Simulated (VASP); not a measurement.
# CdF2 (Fm-3m) in VASP: settings compared

CdF2 is run at these levels: PBE, HSE06; tasks: single point, relaxation of cell and atoms.

Program: VASP 6.6.1. These are calculated values, not measurements. Logs are shortened: lines on timing, memory, paths and dates and some standing lists are left out, and cuts for length are marked.

## (1) The cell of the first run

Symmetry: Fm-3m, No. 225, cubic system. Conventional cell: a = 5.481 Å, b = 5.481 Å, c = 5.481 Å, α = 90.00°, β = 90.00°, γ = 90.00°. Within 3.1 Å of Cd (site symmetry m-3m) lie 8 F at 2.37 Å. F (site symmetry -43m) has 4 Cd at 2.37 Å and 6 F at 2.74 Å within 3.1 Å.

## (2) Single point, PBE

INCAR reads:

```
SYSTEM = CdF2
ALGO = Normal ; EDIFF = 1E-6
ENCUT = 520 ; GGA = PE
ISIF = 2 ; ISMEAR = -1
LASPH = .True. ; LCHARG = .True.
LELF = .True. ; LREAL = .False.
LVHAR = .True. ; LWAVE = .False.
NBANDS = 20 ; NELM = 100
PREC = Accurate ; SIGMA = 0.02
```

KPOINTS reads:

```
k-points
0
Gamma
  8 8 8
  0 0 0
```

POSCAR reads:

```
CdF2
1.0
    0.0000000000      2.7404197564      2.7404197564
    2.7404197564      0.0000000000      2.7404197564
    2.7404197564      2.7404197564      0.0000000000
Cd F
1 2
Direct
    0.0000000000      0.0000000000      0.0000000000
    0.2500000000      0.2500000000      0.2500000000
    0.7500000000      0.7500000000      0.7500000000
```

Potentials or basis: VASP PAW PBE potentials, release 64 (Cd, F).

On the command line:

```
$ cat potpaw_PBE.64/Cd/POTCAR potpaw_PBE.64/F/POTCAR > POTCAR
$ mpirun -np 1 vasp_std > vasp.out
```

OUTCAR:

```text
SYSTEM = CdF2
   EDIFF = 1E-6
   ENCUT = 520
   GGA = PE
   ISIF = 2
   ISMEAR = -1
   LASPH = .True.
   LREAL = .False.
   NELM = 100
   PREC = Accurate

 ion  position               nearest neighbor table
   1  0.000  0.000  0.000-   2 2.37   3 2.37   3 2.37   3 2.37   3 2.37   2 2.37   2 2.37   2 2.37

   2  0.250  0.250  0.250-   1 2.37   1 2.37   1 2.37   1 2.37
   3  0.750  0.750  0.750-   1 2.37   1 2.37   1 2.37   1 2.37

  LATTYP: Found a face centered cubic cell.
 ALAT       =     5.4808395128

  Lattice vectors:

 A1 = (   0.0000000000,   2.7404197564,   2.7404197564)
 A2 = (   2.7404197564,   0.0000000000,   2.7404197564)
 A3 = (   2.7404197564,   2.7404197564,   0.0000000000)

Analysis of symmetry for initial positions (statically):
=====================================================================
 Subroutine PRICEL returns:
 Original cell was already a primitive cell.

 Routine SETGRP: Setting up the symmetry group for a
 face centered cubic supercell.

 Subroutine GETGRP returns: Found 48 space group operations
 (whereof 48 operations were pure point group operations)
 out of a pool of 48 trial point group operations.

The static configuration has the point symmetry O_h .

Analysis of symmetry for dynamics (positions and initial velocities):
=====================================================================
 Subroutine PRICEL returns:
 Original cell was already a primitive cell.

 Routine SETGRP: Setting up the symmetry group for a
 face centered cubic supercell.

 Subroutine GETGRP returns: Found 48 space group operations
 (whereof 48 operations were pure point group operations)
 out of a pool of 48 trial point group operations.

The dynamic configuration has the point symmetry O_h .

 Subroutine INISYM returns: Found 48 space group operations
 (whereof 48 operations are pure point group operations),
 and found     1 'primitive' translations

----------------------------------------------------------------------------------------

                                     Primitive cell

  volume of cell :      41.1606

  direct lattice vectors                    reciprocal lattice vectors
     0.000000000  2.740419756  2.740419756    -0.182453801  0.182453801  0.182453801
     2.740419756  0.000000000  2.740419756     0.182453801 -0.182453801  0.182453801
     2.740419756  2.740419756  0.000000000     0.182453801  0.182453801 -0.182453801

  length of vectors
     3.875538786  3.875538786  3.875538786     0.316019253  0.316019253  0.316019253

  position of ions in fractional coordinates (direct lattice)
     0.000000000  0.000000000  0.000000000
     0.250000000  0.250000000  0.250000000
     0.750000000  0.750000000  0.750000000

  ion indices of the primitive-cell ions
   primitive index   ion index
                 1           1
                 2           2
                 3           3

----------------------------------------------------------------------------------------

 KPOINTS: k-points

Automatic generation of k-mesh.
 Grid dimensions read from file:
 generate k-points for:    8    8    8

 Generating k-lattice:

  Cartesian coordinates                     Fractional coordinates (reciprocal lattice)
    -0.022806725  0.022806725  0.022806725     0.125000000  0.000000000  0.000000000
     0.022806725 -0.022806725  0.022806725     0.000000000  0.125000000  0.000000000
     0.022806725  0.022806725 -0.022806725     0.000000000  0.000000000  0.125000000

  Length of vectors
     0.039502407  0.039502407  0.039502407

  Shift w.r.t. Gamma in fractional coordinates (k-lattice)
     0.000000000  0.000000000  0.000000000

 Subroutine IBZKPT returns following result:
 ===========================================

 Found     29 irreducible k-points:

 Following reciprocal coordinates:
            Coordinates               Weight
  0.000000  0.000000  0.000000      1.000000
  0.125000  0.000000  0.000000      8.000000
  0.250000  0.000000  0.000000      8.000000
  0.375000  0.000000  0.000000      8.000000
  0.500000  0.000000  0.000000      4.000000
  0.125000  0.125000  0.000000      6.000000
[... 16 lines left out ...]
  0.500000  0.250000  0.125000     48.000000
 -0.375000  0.250000  0.125000     24.000000
 [... further k-points ...]
   k-points           NKPTS =     29   k-points in BZ     NKDIM =     29   number of bands    NBANDS=     20
   number of dos      NEDOS =    301   number of ions     NIONS =      3
   total plane-waves  NPLWV =  27000
   dimension x,y,z NGX =    30 NGY =   30 NGZ =   30
   dimension x,y,z NGXF=    60 NGYF=   60 NGZF=   60
   ions per type =               1   2
   NGX,Y,Z   is equivalent  to a cutoff of  12.87, 12.87, 12.87 a.u.
   NGXF,Y,Z  is equivalent  to a cutoff of  25.74, 25.74, 25.74 a.u.
 SYSTEM =  CdF2
   PREC   = accura    normal or accurate (medium, high low for compatibility)
   ISTART =      0    job   : 0-new  1-cont  2-samecut
   ICHARG =      2    charge: 1-file 2-atom 10-const
   ISPIN  =      1    spin polarized calculation?
   LNONCOLLINEAR =      F non collinear calculations
   LSORBIT =      F    spin-orbit coupling
   LASPH  =      T    aspherical Exc in radial PAW
   ENCUT  =  520.0 eV  38.22 Ry    6.18 a.u.   7.21  7.21  7.21*2*pi/ulx,y,z
   NELM   =    100;   NELMIN=  2; NELMDL= -5     # of ELM steps
   EDIFF  = 0.1E-05   stopping-criterion for ELM
   LREAL  =      F    real-space projection
   EDIFFG = 0.1E-04   stopping-criterion for IOM
   NSW    =      0    number of steps for IOM
   IBRION =     -1    ionic relax: 0-MD 1-quasi-New 2-CG
   NFREE  =      0    steps in history (QN), initial steepest desc. (CG)
   ISIF   =      2    stress and relaxation
   ISYM   =      2    0-nonsym 1-usesym 2-fastsym
   POTIM  = 0.5000    time-step for ionic-motion
   TEBEG  =    0.0;   TEEND  =   0.0 temperature during run
   PSTRESS=    0.0 pullay stress
   NELECT =      26.0000    total number of electrons
   NUPDOWN=      -1.0000    fix difference up-down
   EMIN   =  10.00;   EMAX   =-10.00  energy-range for DOS
   EFERMI =   0.00;   METHOD = LEGACY
   ISMEAR =    -1;   SIGMA  =   0.02  broadening in eV -4-tet -1-fermi 0-gaus
   EFERMI_NEDOS =   21; number of points for ismear=-14 and -15
   IALGO  =     38    algorithm
   IMIX   =      4    mixing-type and parameters
     AMIX     =   0.40;   BMIX     =  1.00
     AMIX_MAG =   1.60;   BMIX_MAG =  1.00
  volume/ion in A,a.u.               =      13.72        92.59
  Fermi-wavevector in a.u.,A,eV,Ry     =   1.404663  2.654428 26.845364  1.973079
  Thomas-Fermi vector in A             =   2.527202
   LORBIT       =      0    0 simple, 1 ext, 2 COOP (PROOUT), +10 PAW based schemes
   GGA     = PE    functional components
   LHFCALC =     F    Hartree Fock is set to
   AEXX    =    0.0000 exact exchange contribution
   IVDW    =     0    specifies the selected vdW correction
   LEPSILON=     F    determine dielectric tensor
   LRPA    =     F    only Hartree local field effects (RPA)
 non-spin polarized calculation
  energy-cutoff  :      520.00
  volume of cell :       41.16
 maximum number of plane-waves:      1124
 NGX is ok and might be reduce to    30

 number of electron      25.9999995 magnetization

 Free energy of the ion-electron system (eV)
  ---------------------------------------------------
  ext. energy  EPLUGINS =         0.00000000
  ---------------------------------------------------
  free energy    TOTEN  =       -10.90518557 eV

  energy without entropy =      -10.90518557  energy(sigma->0) =      -10.90518557

 E-fermi :  -1.1794     XC(G=0): -10.1362

 val. band max:       -1.6823907553   @ k =  -0.2500   0.5000   0.2500
 cond. band min:       1.2048714296   @ k =   0.0000   0.0000   0.0000
 fundamental gap:      2.8872621849
 Fermi energy:        -1.1794169269

 k-point     1 :       0.0000    0.0000    0.0000
  band No.  band energies     occupation
      1     -22.2157      2.00000
      2     -21.2473      2.00000
      3      -7.1634      2.00000
      4      -7.1634      2.00000
      5      -7.1634      2.00000
      6      -6.1673      2.00000
[... 12 lines left out ...]
     19      17.8434      0.00000
     20      17.8434      0.00000

 k-point     2 :       0.1250    0.0000    0.0000
  band No.  band energies     occupation
      1     -22.1734      2.00000
      2     -21.2861      2.00000
      3      -7.1122      2.00000
      4      -7.1122      2.00000
      5      -7.0192      2.00000
      6      -6.1807      2.00000
[... 12 lines left out ...]
     19      17.4322      0.00000
     20      17.4322      0.00000

 k-point     3 :       0.2500    0.0000    0.0000
  band No.  band energies     occupation
      1     -22.0549      2.00000
      2     -21.3901      2.00000
      3      -6.9959      2.00000
      4      -6.9959      2.00000
      5      -6.6363      2.00000
      6      -6.1898      2.00000
[... 12 lines left out ...]
     19      16.7645      0.00000
     20      17.3556      0.00000

 k-point     4 :       0.3750    0.0000    0.0000
  band No.  band energies     occupation
      1     -21.8919      2.00000
      2     -21.5371      2.00000
      3      -6.9032      2.00000
      4      -6.9032      2.00000
      5      -6.1745      2.00000
      6      -6.1463      2.00000
[... 12 lines left out ...]
     19      16.3008      0.00000
     20      16.9454      0.00000

 k-point     5 :       0.5000    0.0000    0.0000
  band No.  band energies     occupation
      1     -21.7411      2.00000
      2     -21.6803      2.00000
      3      -6.8761      2.00000
      4      -6.8761      2.00000
      5      -6.1055      2.00000
      6      -6.1055      2.00000
[... 12 lines left out ...]
     19      16.1411      0.00000
     20      16.6316      0.00000
[... 353 lines left out ...]
      6      -6.0683      2.00000
[... 12 lines left out ...]
     19      17.2525      0.00000
     20      19.4958      0.00000

 k-point    22 :       0.3750    0.2500    0.1250
  band No.  band energies     occupation
      1     -21.9728      2.00000
      2     -21.4559      2.00000
      3      -6.8646      2.00000
      4      -6.8408      2.00000
      5      -6.4227      2.00000
      6      -6.3670      2.00000
[... 12 lines left out ...]
     19      17.4059      0.00000
     20      19.5845      0.00000

 k-point    23 :       0.5000    0.2500    0.1250
  band No.  band energies     occupation
      1     -21.8416      2.00000
      2     -21.5694      2.00000
      3      -6.7833      2.00000
      4      -6.7149      2.00000
      5      -6.3339      2.00000
      6      -6.1499      2.00000
[... 12 lines left out ...]
     19      16.8652      0.00000
     20      19.6988      0.00000

 k-point    24 :      -0.3750    0.2500    0.1250
  band No.  band energies     occupation
      1     -21.7169      2.00000
      2     -21.6864      2.00000
      3      -6.7577      2.00000
      4      -6.6824      2.00000
      5      -6.1933      2.00000
      6      -6.1838      2.00000
[... 12 lines left out ...]
     19      16.6604      0.00000
     20      20.1579      0.00000

 [... further k-points ...]

------------------------ aborting loop because EDIFF is reached ----------------------------------------

  FORCE on cell =-STRESS in cart. coord.  units (eV):
  Direction    XX          YY          ZZ          XY          YZ          ZX
  --------------------------------------------------------------------------------------
  -------------------------------------------------------------------------------------
  Total        0.1473361      0.1473361      0.1473361     -0.0000000      0.0000000      0.0000000
  in kB        5.7350673      5.7350673      5.7350673     -0.0000000      0.0000000      0.0000000
  external PRESSURE =       5.7350673 kB  Pullay stress =       0.0000000 kB

 VOLUME and BASIS-vectors are now :
 -----------------------------------------------------------------------------
  energy-cutoff  :      520.00
  volume of cell :       41.16
      direct lattice vectors                 reciprocal lattice vectors
     0.000000000  2.740419756  2.740419756    -0.182453801  0.182453801  0.182453801
     2.740419756  0.000000000  2.740419756     0.182453801 -0.182453801  0.182453801
     2.740419756  2.740419756  0.000000000     0.182453801  0.182453801 -0.182453801

 POSITION                                       TOTAL-FORCE (eV/Angst)
 -----------------------------------------------------------------------------------
      0.00000      0.00000      0.00000        -0.000000     -0.000000     -0.000000
      1.37021      1.37021      1.37021        -0.000000     -0.000000     -0.000000
      4.11063      4.11063      4.11063         0.000000      0.000000      0.000000
 -----------------------------------------------------------------------------------
    total drift:                                0.000000     -0.000000      0.000000

  FREE ENERGIE OF THE ION-ELECTRON SYSTEM (eV)
  ---------------------------------------------------
  free  energy   TOTEN  =       -10.9051855739 eV

  energy  without entropy=      -10.9051855739  energy(sigma->0) =      -10.90518557
```

It took 15 s on 1 thread of Intel Xeon 6975P-C (Granite Rapids), shared host; peak memory 0.17 GiB.

What came out:

```
Free energy            : -10.9052 eV
Pressure               : 0.6 GPa
Band gap on the k mesh : 2.89 eV (least direct gap 3.45 eV)
```

A k mesh can miss the band edges.

## (3) Relaxation of cell and atoms, PBE

This run uses another cell than the first one, of 8.18 Å³/atom.

INCAR reads:

```
PREC = Accurate
ENCUT = 600
EDIFF = 1E-6
ISMEAR = -1
SIGMA = 0.02
LREAL = F
LASPH = T
NELM = 100
ALGO = Normal
ISIF = 3
LWAVE = F
LCHARG = F
GGA = PE
IBRION = 2
NSW = 80
EDIFFG = -0.005
```

KPOINTS reads:

```
Automatic mesh
0
Gamma
  8 8 8
```

POSCAR reads:

```
CdF2
1.0
    0.0000000000      2.3066746671      2.3066746671
    2.3066746671      0.0000000000      2.3066746671
    2.3066746671      2.3066746671      0.0000000000
Cd F
1 2
Direct
    0.0000000000      0.0000000000      0.0000000000
    0.2500000000      0.2500000000      0.2500000000
    0.7500000000      0.7500000000      0.7500000000
```

Potentials or basis: VASP PAW PBE potentials, release 64 (Cd, F).

On the command line:

```
$ cat potpaw_PBE.64/Cd/POTCAR potpaw_PBE.64/F/POTCAR > POTCAR
$ mpirun -np 1 vasp_std > vasp.out
```

Wall time 40 s (1 thread of Intel Xeon 6975P-C (Granite Rapids), shared host); peak memory 0.16 GiB.

The run converged. Its results:

- Free energy: -10.7610 eV
- Relaxed volume: 13.28 Å³/atom
- Relaxed cell: a = 3.834 Å, b = 3.834 Å, c = 3.834 Å, α = 60.00°, β = 60.00°, γ = 60.00°
- Space group after relaxing (to 0.1 Å): Fm-3m (No. 225)
- Energy gained by relaxing: 1827.1 meV/atom
- Ionic steps: 5
- Pressure after relaxing: 0.0 GPa
- Band gap on the k mesh: 3.01 eV (least direct gap 3.53 eV)

The path:
| step | energy change (eV) | largest force (eV/Å) | pressure (GPa) | volume (Å³) |
| --- | --- | --- | --- | --- |
| 1 | 0.0000 | 0.0000 | 176.07 | 24.55 |
| 2 | 1.1305 | 0.0000 | -54.95 | 72.35 |
| 3 | -5.4041 | 0.0000 | -8.69 | 42.58 |
| 4 | -5.4688 | 0.0000 | -3.64 | 40.92 |
| 5 | -5.4812 | 0.0000 | -0.01 | 39.85 |

Final structure:
```yaml
crystal:
  lattice:
    - [0.00000, 2.71107, 2.71107]
    - [2.71107, 0.00000, 2.71107]
    - [2.71107, 2.71107, 0.00000]
  atoms:
    - { symbol: Cd, position: [0.00000, 0.00000, 0.00000] }
    - { symbol: F, position: [0.25000, 0.25000, 0.25000] }
    - { symbol: F, position: [0.75000, 0.75000, 0.75000] }
```

Levels at points of the mesh, in eV from the valence-band top:
| k point | band 11 | band 12 | band 13 | band 14 | band 15 | band 16 |
| --- | --- | --- | --- | --- | --- | --- |
| (0.00, 0.00, 0.00) | -0.53 | -0.53 | -0.53 | 3.01 | 12.62 | 12.62 |
| (0.50, 0.00, 0.00) | -1.77 | -0.41 | -0.41 | 7.04 | 9.11 | 14.34 |
| (0.50, 0.50, 0.00) | -0.46 | -0.09 | -0.09 | 7.86 | 9.56 | 11.90 |

Caveat: the volume moved by over 15 % at a fixed basis, so the end points are rough. A k mesh can miss the band edges.

## (4) Single point, HSE06

This run uses another cell than the first one, of 13.04 Å³/atom.

POSCAR reads:

```
CdF2
1.0
    0.0000000000      2.6941776783      2.6941776783
    2.6941776783      0.0000000000      2.6941776783
    2.6941776783      2.6941776783      0.0000000000
Cd F
1 2
Direct
    0.0000000000      0.0000000000      0.0000000000
    0.2500000000      0.2500000000      0.2500000000
    0.7500000000      0.7500000000      0.7500000000
```

INCAR.step1 reads:

```
  PREC = Accurate
  ENCUT = 520
  EDIFF = 1E-5
  ISMEAR = 0
  SIGMA = 0.01
  LREAL = F
  LASPH = T
  NELM = 100
  ALGO = Normal
  ISIF = 2
  LWAVE = T
  LCHARG = F
  GGA = PE
  NBANDS = 20
```

INCAR.step2 reads:

```
  PREC = Accurate
  ENCUT = 520
  EDIFF = 1E-7
  ISMEAR = 0
  SIGMA = 0.01
  LREAL = F
  LASPH = T
  NELM = 100
  ALGO = Normal
  ISIF = 2
  LWAVE = F
  LCHARG = F
  GGA = PE
  LHFCALC = T
  HFSCREEN = 0.2079
  PRECFOCK = Normal
  ISTART = 1
  NBANDS = 20
```

KPOINTS reads:

```
regular mesh
0
Gamma
  6 6 6
```

On the command line:

```
$ cat potpaw_PBE.64/Cd/POTCAR potpaw_PBE.64/F/POTCAR > POTCAR
$ cp INCAR.step1 INCAR
$ mpirun -np 1 vasp_std > vasp.out
$ cp INCAR.step2 INCAR
$ mpirun -np 1 vasp_std > vasp.out
```

It took 34 min on 1 thread of Intel Xeon 6975P-C (Granite Rapids), shared host; peak memory 0.28 GiB.

It converged, with:

| Quantity | Value |
| --- | --- |
| Free energy | -14.3628 eV |
| Pressure | 2.7 GPa |
| Band gap on the k mesh | 5.18 eV (least direct gap 5.74 eV) |

Levels at points of the mesh, in eV from the valence-band top:
| k point | band 9 | band 10 | band 11 | band 12 | band 13 | band 14 | band 15 | band 16 | band 17 | band 18 |
| --- | --- | --- | --- | --- | --- | --- | --- | --- | --- | --- |
| (0.00, 0.00, 0.00) | -0.99 | -0.99 | -0.56 | -0.56 | -0.56 | 5.18 | 15.00 | 15.00 | 15.00 | 19.85 |
| (0.50, 0.00, 0.00) | -2.33 | -1.91 | -1.91 | -0.43 | -0.43 | 9.52 | 11.26 | 17.02 | 17.02 | 20.47 |
| (0.50, 0.50, 0.00) | -3.09 | -3.09 | -0.51 | -0.07 | -0.07 | 10.45 | 11.90 | 13.90 | 16.83 | 16.83 |

Caveat: the PAW data sets were made with another functional, which shifts forces and pressure a little. A k mesh can miss the band edges.

## (5) Overview

```csv
task,level,cell,k mesh,cutoff (eV),smearing,grid for exact exchange (PRECFOCK),share of exact exchange,screening parameter,gap on the mesh (eV),pressure (GPa)
single point,PBE,"a = 3.876 Å, angles 60.0°, 3 atoms",8 × 8 × 8,520,fermi-dirac 0.02 eV,-,-,-,2.89,0.6
relaxation of cell and atoms,PBE,"relaxed from a = 3.262 Å, angles 60.0°, 3 atoms",8 × 8 × 8,600,fermi-dirac 0.02 eV,-,-,-,3.01,0.0
single point,HSE06,"a = 3.810 Å, angles 60.0°, 3 atoms",6 × 6 × 6,520,gaussian 0.01 eV,Normal,0.25,0.2079 1/Å,5.18,2.7
```

Alike in all rows: potentials or basis VASP PAW PBE potentials, release 64 (Cd, F); no spin polarisation.

Caveats: the volume moved by over 15 % at a fixed basis, so the end points are rough (at least some runs); the PAW data sets were made with another functional, which shifts forces and pressure a little (at least some runs).

Absolute energies hang on the potentials; compare differences alone.
